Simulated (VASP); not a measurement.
# LiBe3 (Pm-3m) in VASP: single point with r2SCAN

Aim: the single point of LiBe3 with r2SCAN.

All numbers are computed with VASP 6.6.1; they aren't measurements. Logs are shortened: lines on timing, memory, paths and dates and some standing lists are left out, and cuts for length are marked.

## 1. The cell of the first run

The structure is cubic, space group Pm-3m (No. 221). The conventional cell has a = 3.317 Å, b = 3.317 Å, c = 3.317 Å, α = 90.00°, β = 90.00°, γ = 90.00°. Li (site symmetry m-3m) has 12 Be at 2.35 Å within 3.1 Å. Within 3.1 Å of Be (site symmetry 4/mmm) lie 4 Li at 2.35 Å and 8 Be at 2.35 Å.

## 2. Single point, r2SCAN

The input, POSCAR:

```
LiBe3
1.0
    3.3168044491      0.0000000000      0.0000000000
    0.0000000000      3.3168044491      0.0000000000
    0.0000000000      0.0000000000      3.3168044491
Li Be
1 3
Direct
    0.0000000000      0.0000000000      0.0000000000
    0.0000000000      0.5000000000      0.5000000000
    0.5000000000      0.0000000000      0.5000000000
    0.5000000000      0.5000000000      0.0000000000
```

The input, INCAR.step1:

```
SYSTEM = LiBe3
PREC     = Accurate       ! precision mode
ENCUT    = 830            ! plane-wave cutoff, eV
ISMEAR   = -1             ! smearing method
SIGMA    = 0.05           ! smearing width, eV
LREAL    = .False.        ! projectors in reciprocal space
LASPH    = .True.         ! aspherical terms in the spheres
NELM     = 120            ! most SCF steps
NBANDS   = 12             ! bands
GGA      = PE             ! functional
ALGO     = Normal         ! electronic algorithm
EDIFF    = 1E-5           ! SCF threshold, eV
LWAVE    = .True.         ! write WAVECAR
LCHARG   = .False.        ! write CHGCAR
GGA_COMPAT= .False.
```

The input, INCAR.step2:

```
SYSTEM = LiBe3
PREC     = Accurate       ! precision mode
ENCUT    = 830            ! plane-wave cutoff, eV
EDIFF    = 1E-6           ! SCF threshold, eV
ISMEAR   = -1             ! smearing method
SIGMA    = 0.05           ! smearing width, eV
LREAL    = .False.        ! projectors in reciprocal space
LASPH    = .True.         ! aspherical terms in the spheres
NELM     = 120            ! most SCF steps
ALGO     = Normal         ! electronic algorithm
ISIF     = 2              ! what is computed and relaxed
LWAVE    = .False.        ! write WAVECAR
LCHARG   = .False.        ! write CHGCAR
METAGGA  = R2SCAN         ! meta-GGA
LMIXTAU  = .True.       
NBANDS   = 12             ! bands
ISTART   = 1            
GGA_COMPAT= .False.
```

The input, KPOINTS:

```
Automatic mesh
0
Gamma
  5 5 5
  0 0 0
```

Potentials or basis: VASP PAW PBE potentials, release 64 (Li_sv, Be).

The run is started by

```
$ cat potpaw_PBE.64/Li_sv/POTCAR potpaw_PBE.64/Be/POTCAR > POTCAR
$ cp INCAR.step1 INCAR
$ mpirun -np 1 vasp_std > vasp.out
$ cp INCAR.step2 INCAR
$ mpirun -np 1 vasp_std > vasp.out
```

OUTCAR:

```text
SYSTEM = LiBe3
   PREC = Accurate
   ENCUT = 830
   EDIFF = 1E-6
   ISMEAR = -1
   LREAL = .False.
   LASPH = .True.
   NELM = 120
   ISIF = 2
   METAGGA = R2SCAN
   ISTART = 1

 ion  position               nearest neighbor table
   1  0.000  0.000  0.000-   2 2.35   3 2.35   4 2.35   2 2.35   3 2.35   2 2.35   4 2.35   2 2.35
                             3 2.35   4 2.35   3 2.35   4 2.35
   2  0.000  0.500  0.500-   1 2.35   3 2.35   4 2.35   1 2.35   4 2.35   1 2.35   3 2.35   1 2.35
                             3 2.35   4 2.35   4 2.35   3 2.35
   3  0.500  0.000  0.500-   1 2.35   2 2.35   4 2.35   1 2.35   4 2.35   2 2.35   4 2.35   4 2.35
                             1 2.35   2 2.35   1 2.35   2 2.35
   4  0.500  0.500  0.000-   1 2.35   2 2.35   3 2.35   2 2.35   3 2.35   1 2.35   3 2.35   3 2.35
                             1 2.35   2 2.35   2 2.35   1 2.35

  LATTYP: Found a simple cubic cell.
 ALAT       =     3.3168044491

  Lattice vectors:

 A1 = (   3.3168044491,   0.0000000000,   0.0000000000)
 A2 = (   0.0000000000,   3.3168044491,   0.0000000000)
 A3 = (   0.0000000000,   0.0000000000,   3.3168044491)

Analysis of symmetry for initial positions (statically):
=====================================================================
 Subroutine PRICEL returns:
 Original cell was already a primitive cell.

 Routine SETGRP: Setting up the symmetry group for a
 simple cubic supercell.

 Subroutine GETGRP returns: Found 48 space group operations
 (whereof 48 operations were pure point group operations)
 out of a pool of 48 trial point group operations.

The static configuration has the point symmetry O_h .

Analysis of symmetry for dynamics (positions and initial velocities):
=====================================================================
 Subroutine PRICEL returns:
 Original cell was already a primitive cell.

 Routine SETGRP: Setting up the symmetry group for a
 simple cubic supercell.

 Subroutine GETGRP returns: Found 48 space group operations
 (whereof 48 operations were pure point group operations)
 out of a pool of 48 trial point group operations.

The dynamic configuration has the point symmetry O_h .

 Subroutine INISYM returns: Found 48 space group operations
 (whereof 48 operations are pure point group operations),
 and found     1 'primitive' translations

----------------------------------------------------------------------------------------

                                     Primitive cell

  volume of cell :      36.4888

  direct lattice vectors                    reciprocal lattice vectors
     3.316804449  0.000000000  0.000000000     0.301495013  0.000000000  0.000000000
     0.000000000  3.316804449  0.000000000     0.000000000  0.301495013  0.000000000
     0.000000000  0.000000000  3.316804449     0.000000000  0.000000000  0.301495013

  length of vectors
     3.316804449  3.316804449  3.316804449     0.301495013  0.301495013  0.301495013

  position of ions in fractional coordinates (direct lattice)
     0.000000000  0.000000000  0.000000000
     0.000000000  0.500000000  0.500000000
     0.500000000  0.000000000  0.500000000
     0.500000000  0.500000000  0.000000000

  ion indices of the primitive-cell ions
   primitive index   ion index
                 1           1
                 2           2
                 3           3
                 4           4

----------------------------------------------------------------------------------------

 KPOINTS: Automatic mesh

Automatic generation of k-mesh.
 Grid dimensions read from file:
 generate k-points for:    5    5    5

 Generating k-lattice:

  Cartesian coordinates                     Fractional coordinates (reciprocal lattice)
     0.060299003  0.000000000  0.000000000     0.200000000  0.000000000  0.000000000
     0.000000000  0.060299003  0.000000000     0.000000000  0.200000000  0.000000000
     0.000000000  0.000000000  0.060299003     0.000000000  0.000000000  0.200000000

  Length of vectors
     0.060299003  0.060299003  0.060299003

  Shift w.r.t. Gamma in fractional coordinates (k-lattice)
     0.000000000  0.000000000  0.000000000

 Subroutine IBZKPT returns following result:
 ===========================================

 Found     10 irreducible k-points:

 Following reciprocal coordinates:
            Coordinates               Weight
  0.000000  0.000000  0.000000      1.000000
  0.200000  0.000000  0.000000      6.000000
  0.400000  0.000000  0.000000      6.000000
  0.200000  0.200000  0.000000     12.000000
  0.400000  0.200000  0.000000     24.000000
  0.400000  0.400000  0.000000     12.000000
  0.200000  0.200000  0.200000      8.000000
  0.400000  0.200000  0.200000     24.000000
  0.400000  0.400000  0.200000     24.000000
  0.400000  0.400000  0.400000      8.000000
   k-points           NKPTS =     10   k-points in BZ     NKDIM =     10   number of bands    NBANDS=     12
   number of dos      NEDOS =    301   number of ions     NIONS =      4
   total plane-waves  NPLWV =  32768
   dimension x,y,z NGX =    32 NGY =   32 NGZ =   32
   dimension x,y,z NGXF=    64 NGYF=   64 NGZF=   64
   ions per type =               1   3
   NGX,Y,Z   is equivalent  to a cutoff of  16.04, 16.04, 16.04 a.u.
   NGXF,Y,Z  is equivalent  to a cutoff of  32.08, 32.08, 32.08 a.u.
 SYSTEM =  LiBe3
   PREC   = accura    normal or accurate (medium, high low for compatibility)
   ISTART =      1    job   : 0-new  1-cont  2-samecut
   ICHARG =      0    charge: 1-file 2-atom 10-const
   ISPIN  =      1    spin polarized calculation?
   LNONCOLLINEAR =      F non collinear calculations
   LSORBIT =      F    spin-orbit coupling
   LASPH  =      T    aspherical Exc in radial PAW
   ENCUT  =  830.0 eV  61.00 Ry    7.81 a.u.   7.79  7.79  7.79*2*pi/ulx,y,z
   NELM   =    120;   NELMIN=  2; NELMDL=  0     # of ELM steps
   EDIFF  = 0.1E-05   stopping-criterion for ELM
   LREAL  =      F    real-space projection
   EDIFFG = 0.1E-04   stopping-criterion for IOM
   NSW    =      0    number of steps for IOM
   IBRION =     -1    ionic relax: 0-MD 1-quasi-New 2-CG
   NFREE  =      0    steps in history (QN), initial steepest desc. (CG)
   ISIF   =      2    stress and relaxation
   ISYM   =      2    0-nonsym 1-usesym 2-fastsym
   POTIM  = 0.5000    time-step for ionic-motion
   TEBEG  =    0.0;   TEEND  =   0.0 temperature during run
   PSTRESS=    0.0 pullay stress
   NELECT =       9.0000    total number of electrons
   NUPDOWN=      -1.0000    fix difference up-down
   EMIN   =  10.00;   EMAX   =-10.00  energy-range for DOS
   EFERMI =   0.00;   METHOD = LEGACY
   ISMEAR =    -1;   SIGMA  =   0.05  broadening in eV -4-tet -1-fermi 0-gaus
   EFERMI_NEDOS =   21; number of points for ismear=-14 and -15
   IALGO  =     38    algorithm
   IMIX   =      4    mixing-type and parameters
     AMIX     =   0.40;   BMIX     =  1.00
     AMIX_MAG =   1.60;   BMIX_MAG =  1.00
  volume/ion in A,a.u.               =       9.12        61.56
  Fermi-wavevector in a.u.,A,eV,Ry     =   1.026682  1.940147 14.341564  1.054075
  Thomas-Fermi vector in A             =   2.160587
   LORBIT       =      0    0 simple, 1 ext, 2 COOP (PROOUT), +10 PAW based schemes
   METAGGA = R2SCAN    functional components
   LHFCALC =     F    Hartree Fock is set to
   AEXX    =    0.0000 exact exchange contribution
   IVDW    =     0    specifies the selected vdW correction
   LEPSILON=     F    determine dielectric tensor
   LRPA    =     F    only Hartree local field effects (RPA)
 non-spin polarized calculation
  energy-cutoff  :      830.00
  volume of cell :       36.49
 maximum number of plane-waves:      1993
 NGX is ok and might be reduce to    32

 number of electron       8.9999998 magnetization

 Free energy of the ion-electron system (eV)
  ---------------------------------------------------
  ext. energy  EPLUGINS =         0.00000000
  ---------------------------------------------------
  free energy    TOTEN  =       -14.51260799 eV

  energy without entropy =      -14.50754155  energy(sigma->0) =      -14.51007477

 E-fermi :   4.2932     XC(G=0): -10.5873

 val. band max:        4.2918719147   @ k =   0.0000   0.0000   0.0000
 cond. band min:       4.8381243973   @ k =   0.2000   0.0000   0.0000
 fundamental gap:      0.5462524826
 Fermi energy:         4.2931693887

 k-point     1 :       0.0000    0.0000    0.0000
  band No.  band energies     occupation
      1     -41.4138      2.00000
      2      -4.6491      2.00000
      3       4.2919      1.01297
      4       4.2919      1.01297
      5       4.2919      1.01297
      6       9.7433      0.00000
      7       9.7433      0.00000
      8      12.0766      0.00000
      9      15.3625      0.00000
     10      15.3625      0.00000
     11      15.3625      0.00000
     12      17.5217      0.00000

 k-point     2 :       0.2000    0.0000    0.0000
  band No.  band energies     occupation
      1     -41.4125      2.00000
      2      -4.2499      2.00000
      3       2.1626      2.00000
      4       4.8381      0.00004
      5       4.8381      0.00004
      6       9.6448      0.00000
      7      10.5847      0.00000
      8      13.0391      0.00000
      9      13.0391      0.00000
     10      14.0245      0.00000
     11      15.2759      0.00000
     12      17.0971      0.00000
[... 91 lines left out ...]
 k-point     9 :       0.4000    0.4000    0.2000
  band No.  band energies     occupation
      1     -41.4053      2.00000
      2      -1.1005      2.00000
      3       1.2032      2.00000
      4       1.3269      2.00000
      5       3.1329      2.00000
      6       7.0185      0.00000
      7       8.7143      0.00000
      8       9.9037      0.00000
      9      13.7183      0.00000
     10      16.9637      0.00000
     11      18.0924      0.00000
     12      18.8036      0.00000

 k-point    10 :       0.4000    0.4000    0.4000
  band No.  band energies     occupation
      1     -41.4030      2.00000
      2      -0.0381      2.00000
      3       1.6733      2.00000
      4       2.0918      2.00000
      5       2.0918      2.00000
      6       6.2155      0.00000
      7       6.2155      0.00000
      8       7.5186      0.00000
      9      12.1767      0.00000
     10      20.7051      0.00000
     11      20.7051      0.00000
     12      20.8090      0.00000

------------------------ aborting loop because EDIFF is reached ----------------------------------------

  FORCE on cell =-STRESS in cart. coord.  units (eV):
  Direction    XX          YY          ZZ          XY          YZ          ZX
  --------------------------------------------------------------------------------------
  -------------------------------------------------------------------------------------
  Total        0.0680175      0.0680175      0.0680175     -0.0000000     -0.0000000      0.0000000
  in kB        2.9865637      2.9865637      2.9865637     -0.0000000     -0.0000000      0.0000000
  external PRESSURE =       2.9865637 kB  Pullay stress =       0.0000000 kB

 VOLUME and BASIS-vectors are now :
 -----------------------------------------------------------------------------
  energy-cutoff  :      830.00
  volume of cell :       36.49
      direct lattice vectors                 reciprocal lattice vectors
     3.316804449  0.000000000  0.000000000     0.301495013  0.000000000  0.000000000
     0.000000000  3.316804449  0.000000000     0.000000000  0.301495013  0.000000000
     0.000000000  0.000000000  3.316804449     0.000000000  0.000000000  0.301495013

 POSITION                                       TOTAL-FORCE (eV/Angst)
 -----------------------------------------------------------------------------------
      0.00000      0.00000      0.00000         0.000000      0.000000      0.000000
      0.00000      1.65840      1.65840         0.000000      0.000000      0.000000
      1.65840      0.00000      1.65840         0.000000      0.000000      0.000000
      1.65840      1.65840      0.00000         0.000000      0.000000      0.000000
 -----------------------------------------------------------------------------------
    total drift:                               -0.000000      0.000000      0.000000

  FREE ENERGIE OF THE ION-ELECTRON SYSTEM (eV)
  ---------------------------------------------------
  free  energy   TOTEN  =       -14.5126079930 eV

  energy  without entropy=      -14.5075415500  energy(sigma->0) =      -14.51007477
```

Wall time 49 s (1 thread of Intel Xeon 8481C, shared host); peak memory 0.18 GiB.

Results:

- Free energy: -14.5126 eV
- Pressure: 0.3 GPa
- Band gap on the k mesh: zero (an odd number of electrons rules out a gap without spin polarisation)

Levels at points of the mesh, in eV from the Fermi level:
| k point | band 2 | band 3 | band 4 | band 5 | band 6 | band 7 | band 8 | band 9 |
| --- | --- | --- | --- | --- | --- | --- | --- | --- |
| (0.00, 0.00, 0.00) | -8.94 | 0.00 | 0.00 | 0.00 | 5.45 | 5.45 | 7.78 | 11.07 |

Caveat: the k points lie up to 0.38 Å⁻¹ apart, too coarse for converged energies and pressures of a metal; the PAW data sets were made with another functional, which shifts forces and pressure a little.

The gap in the log of VASP goes by the Fermi energy; the results here count the filled bands.